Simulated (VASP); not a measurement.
Input of a VASP 6.6.1 run:

File INCAR:

```
SYSTEM = TePt
  PREC = Accurate
  ENCUT = 520
  EDIFF = 1E-6
  ISMEAR = 0
  SIGMA = 0.15
  LREAL = .False.
  LASPH = .True.
  NELM = 60
  ALGO = Normal
  ISIF = 2
  LWAVE = .False.
  LCHARG = .False.
  NBANDS = 24
```

File KPOINTS:

```
Automatic mesh
0
Gamma
  12 12 12
  0 0 0
```

Contents of POSCAR:

```
TePt
1.0
    1.9674785033      1.1359242435      6.5619220406
   -1.9674785033      1.1359242435      6.5619220406
    0.0000000000     -2.2718484870      6.5619220406
Te Pt
2 2
Direct
    0.5989427129      0.5989427129      0.5989427129
    0.4010572871      0.4010572871      0.4010572871
    0.8699224754      0.8699224754      0.8699224754
    0.1300775246      0.1300775246      0.1300775246
```

Potentials or basis: VASP PAW LDA potentials, release 64 (Te, Pt).

Launch:

```bash
$ cat potpaw_LDA.64/Te/POTCAR potpaw_LDA.64/Pt/POTCAR > POTCAR
$ mpirun -np 1 vasp_std > vasp.out
```

Question: What does it give for the band gap on the k mesh?

Answer: Zero (bands 16 and 17 overlap by 2.67 eV).

Question: Estimate the pressure.

Answer: 0.3 GPa.

Question: Estimate the largest force.

Answer: 0.041 eV/Å.

Forces in eV/Å, atoms in the order of the input:
```
Te   0.000  0.000  0.041
Te   0.000  0.000 -0.041
Pt   0.000  0.000  0.013
Pt   0.000  0.000 -0.013
```

Caveat: spin-orbit coupling is left out, which moves the levels of the heavy elements.

Cost: the LDA single point behind this (4 atoms in its input) needed 19 min on one MPI rank of Intel Xeon Platinum 8259CL (Skylake/Cascade Lake). The host was shared with other jobs.
